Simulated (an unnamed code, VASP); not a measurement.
# Two plane-wave programs on YB26P27

```
CELL_PARAMETERS angstrom
0.00000 6.80700 6.80700
6.80700 0.00000 6.80700
6.80700 6.80700 0.00000
ATOMIC_POSITIONS crystal
Y 0.00000 0.00000 0.00000
B 0.99846 0.99846 0.33993
B 0.99846 0.99846 0.66315
B 0.99846 0.33993 0.99846
B 0.99907 0.33364 0.33364
B 0.99846 0.33993 0.66315
B 0.99846 0.66315 0.99846
B 0.99846 0.66315 0.33993
B 0.00019 0.66660 0.66660
B 0.33993 0.99846 0.99846
B 0.33364 0.99907 0.33364
B 0.33993 0.99846 0.66315
B 0.33364 0.33364 0.99907
B 0.33364 0.33364 0.33364
B 0.33349 0.33349 0.66651
B 0.33993 0.66315 0.99846
B 0.33349 0.66651 0.33349
B 0.33349 0.66651 0.66651
B 0.66315 0.99846 0.99846
B 0.66315 0.99846 0.33993
B 0.66660 0.00019 0.66660
B 0.66315 0.33993 0.99846
B 0.66651 0.33349 0.33349
B 0.66651 0.33349 0.66651
B 0.66660 0.66660 0.00019
B 0.66651 0.66651 0.33349
B 0.66660 0.66660 0.66660
P 0.10412 0.10412 0.10412
P 0.08135 0.08135 0.41865
P 0.10412 0.10412 0.68765
P 0.08135 0.41865 0.08135
P 0.08135 0.41865 0.41865
P 0.08391 0.41660 0.74975
P 0.10412 0.68765 0.10412
P 0.08391 0.74975 0.41660
P 0.08391 0.74975 0.74975
P 0.41865 0.08135 0.08135
P 0.41865 0.08135 0.41865
P 0.41660 0.08391 0.74975
P 0.41865 0.41865 0.08135
P 0.41666 0.41666 0.41666
P 0.41666 0.41666 0.75001
P 0.41660 0.74975 0.08391
P 0.41666 0.75001 0.41666
P 0.41660 0.74975 0.74975
P 0.68765 0.10412 0.10412
P 0.74975 0.08391 0.41660
P 0.74975 0.08391 0.74975
P 0.74975 0.41660 0.08391
P 0.75001 0.41666 0.41666
P 0.74975 0.41660 0.74975
P 0.74975 0.74975 0.08391
P 0.74975 0.74975 0.41660
P 0.75000 0.75000 0.75000
```

Alike in both runs: functional PBE; k mesh 3 × 3 × 3; occupations fermi-dirac, width 0.01 eV; no spin polarisation.

The unnamed code relaxed the structure, and its values are those at the end. VASP's run is a single point on that final structure, the one shown.

|  | VASP | unnamed code |
| --- | --- | --- |
| version | VASP 6.6.1 | unnamed code |
| potentials or method | VASP PAW PBE potentials, release 64 (Y_sv, B, P) | plane-wave PAW, scalar-relativistic |
| plane-wave cutoff (eV) | 520 | 420 |
| valence electrons in the cell | 224 | 224 |

The unnamed code gave:

- gap on the k mesh at the Fermi level (eV): 0.79
- pressure (GPa): 7.6
- rms of the force components (eV/Å): 0.002

Question: Which values does VASP return?

Answer: gap on the k mesh at the Fermi level (eV): 0.79; pressure (GPa): 7.4; rms of the force components (eV/Å): 0.004.

The unnamed code's warnings: stress scf threshold loose.

How long it took:

|  | unnamed code | VASP |
| --- | --- | --- |
| wall time | 5.8 min | not given |
| run on | 1 thread | 1 MPI rank |
| processor | Arm Neoverse V1 | AMD EPYC 7R13 (Zen 3) |
| GPUs | none | 1 NVIDIA H100 GPU |
| launch command | `dft run input.yaml --threads 1 --pin off --max-ram 3072MiB --backend cpu --events-out ev --progress --plain --runs-dir out` | `mpirun -np 1 vasp_std > vasp.out` |

Each time is that of a single run on a shared host, so it is rough. The unnamed code's time covers its whole relaxation, of 6 steps. The unnamed code was a development build.
